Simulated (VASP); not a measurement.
Al2N3:

```
Al N
1.0
     3.12000    0.00000    0.00000
    -1.56000    2.70200    0.00000
     0.00000    0.00000   14.00000
Al N
4 6
Direct
  0.66667 0.33333 0.42500
  0.33333 0.66667 0.27500
  0.33333 0.66667 0.57500
  0.66667 0.33333 0.72500
  0.00000 0.00000 0.96100
  0.00000 0.00000 0.03900
  0.33333 0.66667 0.42500
  0.66667 0.33333 0.27500
  0.66667 0.33333 0.57500
  0.33333 0.66667 0.72500
```

- Program: VASP 6.6.1
- Task: relaxation of cell and atoms
- Functional: PBE
- Potentials or basis: VASP PAW PBE potentials, release 64 (Al, N)
- Cutoff: 600 eV
- k mesh: 6 × 6 × 2
- Occupations: gaussian, width 0.2 eV
- Spin: no spin polarisation

At the start: pressure 18.6 GPa; volume 11.80 Å³/atom.

Problem. How do energy, volume and symmetry change on relaxing?

Solution. Over 18 steps the energy falls by 80.9 meV/atom and the volume is 13.02 Å³/atom (+10.3 %); space group P-3m1 (No. 164, to 0.1 Å) before and after.

Step by step:
```csv
step,energy change (eV),largest force (eV/Å),pressure (GPa),volume (Å³)
1,0.0000,3.3601,18.59,118.02
2,3.9727,14.8459,-18.35,142.95
3,-0.2433,7.1243,6.41,122.39
4,-0.2613,5.9860,8.11,121.64
5,-0.6877,0.3730,-5.42,135.55
6,-0.7741,1.9775,-2.24,131.26
7,-0.6159,8.0757,5.19,128.35
8,-0.7935,0.4070,-0.50,130.49
9,-0.8002,0.3099,-0.12,130.07
10,-0.8048,0.2389,0.60,129.32
11,-0.8042,0.9628,1.08,129.37
12,-0.8060,0.2904,0.81,129.34
13,-0.8080,0.1110,0.49,129.57
14,-0.8087,0.0885,0.17,129.81
15,-0.8089,0.1109,0.17,129.91
16,-0.8089,0.1325,0.16,129.92
17,-0.8090,0.0946,0.10,129.98
18,-0.8092,0.0752,-0.12,130.16
```

Final structure:
```
Al N
1.0
     3.25605    0.00000    0.00000
    -1.62803    2.81982    0.00000
     0.00000    0.00000   14.17637
Al N
4 6
Direct
  0.66667 0.33333 0.42368
  0.33333 0.66667 0.27848
  0.33333 0.66667 0.57632
  0.66667 0.33333 0.72152
  0.00000 0.00000 0.96075
  0.00000 0.00000 0.03925
  0.33333 0.66667 0.42520
  0.66667 0.33333 0.27144
  0.66667 0.33333 0.57480
  0.33333 0.66667 0.72856
```

Caveat: the standard files for N, O and F lose accuracy on very short bonds; the relaxation stopped at a loose force limit of 0.08 eV/Å, so its end isn't a converged minimum.

Run time: the PBE cell relaxation behind this (10 atoms in its input) took 5.9 min of wall time on one MPI rank of Intel Xeon 6975P-C (Granite Rapids). The command was `mpirun -np 1 vasp_std > vasp.out`. The host was shared, so the time is rough.
